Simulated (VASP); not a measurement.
# CoSi2 (P4/mmm) in VASP: further runs, part 2 of 2

VASP 6.6.1. The steps go on from the part before.

## (4) Single point, PBE, collinear spin, ferromagnetic start

Contents of INCAR:

```
SYSTEM = CoSi2
PREC     = Accurate       ! precision mode
ENCUT    = 520            ! plane-wave cutoff, eV
EDIFF    = 1E-7           ! SCF threshold, eV
ISMEAR   = 0              ! smearing method
SIGMA    = 0.1            ! smearing width, eV
LREAL    = .FALSE.        ! projectors in reciprocal space
LASPH    = .TRUE.         ! aspherical terms in the spheres
NELM     = 150            ! most SCF steps
ALGO     = Fast           ! electronic algorithm
ISIF     = 2              ! what is computed and relaxed
LWAVE    = .FALSE.        ! write WAVECAR
LCHARG   = .FALSE.        ! write CHGCAR
ISPIN    = 2              ! spin polarisation
MAGMOM   = 0.4 0 0        ! initial moments
LORBIT   = 11             ! projections on sites
LMAXMIX  = 4              ! l up to which the mixer works
GGA      = PE             ! functional
NBANDS   = 20             ! bands
```

Contents of KPOINTS:

```
Automatic mesh
0
G
  16 16 8
  0 0 0
```

Contents of POSCAR:

```
CoSi2
1.0
    2.7244849780      0.0000000000      0.0000000000
    0.0000000000      2.7244849780      0.0000000000
    0.0000000000      0.0000000000      5.1136987098
Co Si
1 2
Direct
    0.0000000000      0.0000000000      0.0000000000
    0.5000000000      0.5000000000      0.2717463153
    0.5000000000      0.5000000000      0.7282536847
```

Potentials or basis: VASP PAW PBE potentials, release 64 (Co, Si).

The run is started by

```bash
$ cat potpaw_PBE.64/Co/POTCAR potpaw_PBE.64/Si/POTCAR > POTCAR
$ mpirun -np 1 vasp_std > vasp.out
```

OUTCAR:

```text
SYSTEM = CoSi2
   PREC = Accurate
   ENCUT = 520
   EDIFF = 1E-7
   ISMEAR = 0
   LREAL = .FALSE.
   LASPH = .TRUE.
   NELM = 150
   ISIF = 2
   ISPIN = 2
   LORBIT = 11
   GGA = PE

 ion  position               nearest neighbor table
   1  0.000  0.000  0.000-   2 2.38   3 2.38   2 2.38   3 2.38   2 2.38   3 2.38   2 2.38   3 2.38

   2  0.500  0.500  0.272-   3 2.33   1 2.38   1 2.38   1 2.38   1 2.38   3 2.78
   3  0.500  0.500  0.728-   2 2.33   1 2.38   1 2.38   1 2.38   1 2.38   2 2.78

  LATTYP: Found a simple tetragonal cell.
 ALAT       =     2.7244849780
 C/A-ratio  =     1.8769414224

  Lattice vectors:

 A1 = (   2.7244849780,   0.0000000000,   0.0000000000)
 A2 = (   0.0000000000,   2.7244849780,   0.0000000000)
 A3 = (   0.0000000000,   0.0000000000,   5.1136987098)

Analysis of symmetry for initial positions (statically):
=====================================================================
 Subroutine PRICEL returns:
 Original cell was already a primitive cell.

 Routine SETGRP: Setting up the symmetry group for a
 simple tetragonal supercell.

 Subroutine GETGRP returns: Found 16 space group operations
 (whereof 16 operations were pure point group operations)
 out of a pool of 16 trial point group operations.

The static configuration has the point symmetry D_4h.

Analysis of symmetry for dynamics (positions and initial velocities):
=====================================================================
 Subroutine PRICEL returns:
 Original cell was already a primitive cell.

 Routine SETGRP: Setting up the symmetry group for a
 simple tetragonal supercell.

 Subroutine GETGRP returns: Found 16 space group operations
 (whereof 16 operations were pure point group operations)
 out of a pool of 16 trial point group operations.

The dynamic configuration has the point symmetry D_4h.

Analysis of structural, dynamic, and magnetic symmetry:
=====================================================================
 Subroutine PRICEL returns:
 Original cell was already a primitive cell.

 Routine SETGRP: Setting up the symmetry group for a
 simple tetragonal supercell.

 Subroutine GETGRP returns: Found 16 space group operations
 (whereof 16 operations were pure point group operations)
 out of a pool of 16 trial point group operations.

The overall configuration has the point symmetry D_4h.

 Subroutine INISYM returns: Found 16 space group operations
 (whereof 16 operations are pure point group operations),
 and found     1 'primitive' translations

----------------------------------------------------------------------------------------

                                     Primitive cell

  volume of cell :      37.9581

  direct lattice vectors                    reciprocal lattice vectors
     2.724484978  0.000000000  0.000000000     0.367041848  0.000000000  0.000000000
     0.000000000  2.724484978  0.000000000     0.000000000  0.367041848  0.000000000
     0.000000000  0.000000000  5.113698710     0.000000000  0.000000000  0.195553171

  length of vectors
     2.724484978  2.724484978  5.113698710     0.367041848  0.367041848  0.195553171

  position of ions in fractional coordinates (direct lattice)
     0.000000000  0.000000000  0.000000000
     0.500000000  0.500000000  0.271746315
[... 75 lines left out ...]
   LSORBIT =      F    spin-orbit coupling
   LASPH  =      T    aspherical Exc in radial PAW
   ENCUT  =  520.0 eV  38.22 Ry    6.18 a.u.   5.07  5.07  9.51*2*pi/ulx,y,z
   NELM   =    150;   NELMIN=  2; NELMDL= -5     # of ELM steps
   EDIFF  = 0.1E-06   stopping-criterion for ELM
   LREAL  =      F    real-space projection
   EDIFFG = 0.1E-05   stopping-criterion for IOM
   NSW    =      0    number of steps for IOM
   IBRION =     -1    ionic relax: 0-MD 1-quasi-New 2-CG
   NFREE  =      0    steps in history (QN), initial steepest desc. (CG)
   ISIF   =      2    stress and relaxation
   ISYM   =      2    0-nonsym 1-usesym 2-fastsym
   POTIM  = 0.5000    time-step for ionic-motion
   TEBEG  =    0.0;   TEEND  =   0.0 temperature during run
   PSTRESS=    0.0 pullay stress
   NELECT =      17.0000    total number of electrons
   NUPDOWN=      -1.0000    fix difference up-down
   EMIN   =  10.00;   EMAX   =-10.00  energy-range for DOS
   EFERMI =   0.00;   METHOD = LEGACY
   ISMEAR =     0;   SIGMA  =   0.10  broadening in eV -4-tet -1-fermi 0-gaus
   EFERMI_NEDOS =   21; number of points for ismear=-14 and -15
   IALGO  =     68    algorithm
   IMIX   =      4    mixing-type and parameters
     AMIX     =   0.40;   BMIX     =  1.00
     AMIX_MAG =   1.60;   BMIX_MAG =  1.00
  volume/ion in A,a.u.               =      12.65        85.38
  Fermi-wavevector in a.u.,A,eV,Ry     =   1.252535  2.366948 21.345412  1.568844
  Thomas-Fermi vector in A             =   2.386431
   LORBIT       =     11    0 simple, 1 ext, 2 COOP (PROOUT), +10 PAW based schemes
   GGA     = PE    functional components
   LHFCALC =     F    Hartree Fock is set to
   AEXX    =    0.0000 exact exchange contribution
   IVDW    =     0    specifies the selected vdW correction
   LEPSILON=     F    determine dielectric tensor
   LRPA    =     F    only Hartree local field effects (RPA)
 spin polarized calculation
 RMM-DIIS sequential band-by-band and
 Gauss-broadening in eV      SIGMA  =   0.10
  energy-cutoff  :      520.00
  volume of cell :       37.96
 maximum number of plane-waves:      1048
   NGX = 11   NGY = 11   NGZ = 19

 number of electron      17.0000012 magnetization       0.2783536

 Free energy of the ion-electron system (eV)
  ---------------------------------------------------
  ext. energy  EPLUGINS =         0.00000000
  ---------------------------------------------------
  free energy    TOTEN  =       -18.90894998 eV

  energy without entropy =      -18.89994851  energy(sigma->0) =      -18.90444925

 E-fermi :  10.9099     XC(G=0): -11.8687

 val. band max:       10.9096459343   @ k =   0.2500   0.2500   0.2500
 cond. band min:      10.9123923880   @ k =   0.4375   0.1875   0.2500
 fundamental gap:      0.0027464537
 Fermi energy:        10.9098510693

 spin component 1

 k-point     1 :       0.0000    0.0000    0.0000
  band No.  band energies     occupation
      1      -3.0060      1.00000
      2       1.8078      1.00000
      3       2.9728      1.00000
      4       7.1506      1.00000
      5       8.8203      1.00000
      6       8.8385      1.00000
[... 541 lines left out ...]
     19      24.6167      0.00000
     20      27.0401      0.00000

 [... further k-points ...]

 spin component 2

 k-point     1 :       0.0000    0.0000    0.0000
  band No.  band energies     occupation
      1      -2.9946      1.00000
      2       1.8220      1.00000
      3       2.9967      1.00000
      4       7.5354      1.00000
      5       9.0089      1.00000
      6       9.0089      1.00000
[... 541 lines left out ...]
     19      24.6315      0.00000
     20      27.0684      0.00000

 [... further k-points ...]

------------------------ aborting loop because EDIFF is reached ----------------------------------------

  FORCE on cell =-STRESS in cart. coord.  units (eV):
  Direction    XX          YY          ZZ          XY          YZ          ZX
  --------------------------------------------------------------------------------------
  -------------------------------------------------------------------------------------
  Total       -0.0153011     -0.0153011      0.0062255      0.0000000      0.0000000     -0.0000000
  in kB       -0.6458470     -0.6458470      0.2627725      0.0000000      0.0000000     -0.0000000
  external PRESSURE =      -0.3429739 kB  Pullay stress =       0.0000000 kB

 VOLUME and BASIS-vectors are now :
 -----------------------------------------------------------------------------
  energy-cutoff  :      520.00
  volume of cell :       37.96
      direct lattice vectors                 reciprocal lattice vectors
     2.724484978  0.000000000  0.000000000     0.367041848  0.000000000  0.000000000
     0.000000000  2.724484978  0.000000000     0.000000000  0.367041848  0.000000000
     0.000000000  0.000000000  5.113698710     0.000000000  0.000000000  0.195553171

 POSITION                                       TOTAL-FORCE (eV/Angst)
 -----------------------------------------------------------------------------------
      0.00000      0.00000      0.00000         0.000000     -0.000000      0.000000
      1.36224      1.36224      1.38963        -0.000000     -0.000000     -0.006249
      1.36224      1.36224      3.72407         0.000000      0.000000      0.006249
 -----------------------------------------------------------------------------------
    total drift:                               -0.000000     -0.000000     -0.000000

  FREE ENERGIE OF THE ION-ELECTRON SYSTEM (eV)
  ---------------------------------------------------
  free  energy   TOTEN  =       -18.9089499793 eV

  energy  without entropy=      -18.8999485120  energy(sigma->0) =      -18.90444925

 total charge

# of ion       s       p       d       tot
------------------------------------------
    1        0.447   0.638   7.609   8.694
    2        0.729   0.875   0.000   1.605
    3        0.729   0.875   0.000   1.605
--------------------------------------------------
tot          1.905   2.389   7.609  11.903

 magnetization (x)

# of ion       s       p       d       tot
------------------------------------------
    1        0.004   0.003   0.257   0.263
    2        0.000   0.005   0.000   0.006
    3        0.000   0.005   0.000   0.006
--------------------------------------------------
tot          0.005   0.013   0.257   0.275
```

It took 7.1 min on 1 thread of Oxide Virtual Turin-like, shared host; peak memory 0.32 GiB.

What came out:

```
Free energy                                           : -18.9089 eV
Pressure                                              : 0.0 GPa
Largest force                                         : 0.006 eV/Å
Net moment                                            : 0.28 μB per cell
Site moments                                          : Co +0.26; Si +0.01 μB
Valence electrons inside the program's atomic spheres : Co 8.69; Si 1.60
```

Forces on the atoms (eV/Å):
```
Co   0.000  0.000  0.000
Si   0.000  0.000 -0.006
Si   0.000  0.000  0.006
```

Stress tensor (GPa, compression positive):
```
-0.06  0.00  0.00
 0.00 -0.06  0.00
 0.00  0.00  0.03
```

## (5) Summary

```csv
task,cell,k mesh,cutoff (eV),gap on the mesh (eV),pressure (GPa),moment (μB),largest force (eV/Å)
single point,"a = 2.724, b = 2.724, c = 5.111 Å, 3 atoms, atomic positions A",8 × 8 × 4,520,none,0.2,0.38,0.02
relaxation of cell and atoms,"relaxed from a = 2.673, b = 2.673, c = 5.081 Å, 3 atoms, atomic positions B",8 × 8 × 4,600,none,-0.3,0.00,0.02
single point,"a = 2.724, b = 2.724, c = 5.114 Å, 3 atoms, atomic positions A",16 × 16 × 8,520,none,0.0,0.28,0.01
```

Alike in all rows: level PBE; potentials or basis VASP PAW PBE potentials, release 64 (Co, Si); spin collinear, ferromagnetic start; smearing gaussian 0.1 eV.

Caveats: the relaxation stopped at a loose force limit of 0.05 eV/Å, so its end isn't a converged minimum (at least some runs).

Absolute energies hang on the potentials; compare differences alone.

The gap in the log of VASP goes by the Fermi energy; the results here count the filled bands.